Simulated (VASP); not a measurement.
Here is a VASP 6.6.1 calculation.

INCAR

```
  PREC = Accurate
  ENCUT = 520
  EDIFF = 1E-6
  ISMEAR = 1
  SIGMA = 0.1
  LREAL = F
  LASPH = T
  NELM = 120
  ALGO = Normal
  ISIF = 2
  LWAVE = F
  LCHARG = F
  LDIPOL = T
  IDIPOL = 3
  DIPOL = 0.5 0.5 0.678
  GGA = PE
  NBANDS = 82
  GGA_COMPAT = F
  NELMDL = -8
```

The input KPOINTS:

```
regular mesh
0
Gamma
  6 6 1
```

File POSCAR:

```
TiN
1.0
    5.4073333126      3.1219253436      0.0000000000
   -5.4073333126      3.1219253436      0.0000000000
    0.0000000000      0.0000000000     25.4027530242
Ti N
8 8
Direct
    0.3333333333      0.6666666667      0.6260584161
    0.3291799554      0.1551606339      0.6106829584
    0.8259806785      0.6708200446      0.6106829584
    0.8448393661      0.1740193215      0.6106829584
    0.6875104096      0.8475617378      0.7124402941
    0.6666666667      0.3333333333      0.7125380716
    0.1524382622      0.8399486717      0.7124402941
    0.1600513283      0.3124895904      0.7124402941
    0.5146447316      0.0184785833      0.6467884089
    0.5038338517      0.4853552684      0.6467884089
    0.0000000000      0.0000000000      0.6556607533
   -0.0184785833      0.4961661483      0.6467884089
    0.8344874912      0.1708551869      0.7419760693
    0.8291448131      0.6636323044      0.7419760693
    0.3363676956      0.1655125088      0.7419760693
    0.3333333333      0.6666666667      0.7241922578
```

Potentials or basis: VASP PAW PBE potentials, release 64 (Ti_sv, N).

Run with:

```console
$ cat potpaw_PBE.64/Ti_sv/POTCAR potpaw_PBE.64/N/POTCAR > POTCAR
$ mpirun -np 1 vasp_std > vasp.out
```

Predict the largest force.

1.107 eV/Å.

What does it give for the band gap on the k mesh?

0.03 eV (least direct gap 0.06 eV).

Forces in eV/Å, atoms in the order of the input:
```
Ti   0.000  0.000  0.104
Ti  -0.375 -0.089  1.037
Ti   0.111  0.369  1.037
Ti   0.265 -0.280  1.037
Ti   0.038 -0.026 -0.139
Ti   0.000  0.000 -0.057
Ti   0.003  0.046 -0.139
Ti  -0.041 -0.020 -0.139
N   -0.151  0.301 -0.766
N    0.336 -0.020 -0.766
N    0.000  0.000 -0.813
N   -0.185 -0.282 -0.766
N   -0.088  0.017  0.124
N    0.029 -0.084  0.124
N    0.059  0.067  0.124
N    0.000  0.000 -0.004
```

Run time: the PBE single point behind this (16 atoms in its input) took 58 min of wall time on one MPI rank of Intel Xeon 8259CL. The host was shared with other jobs.
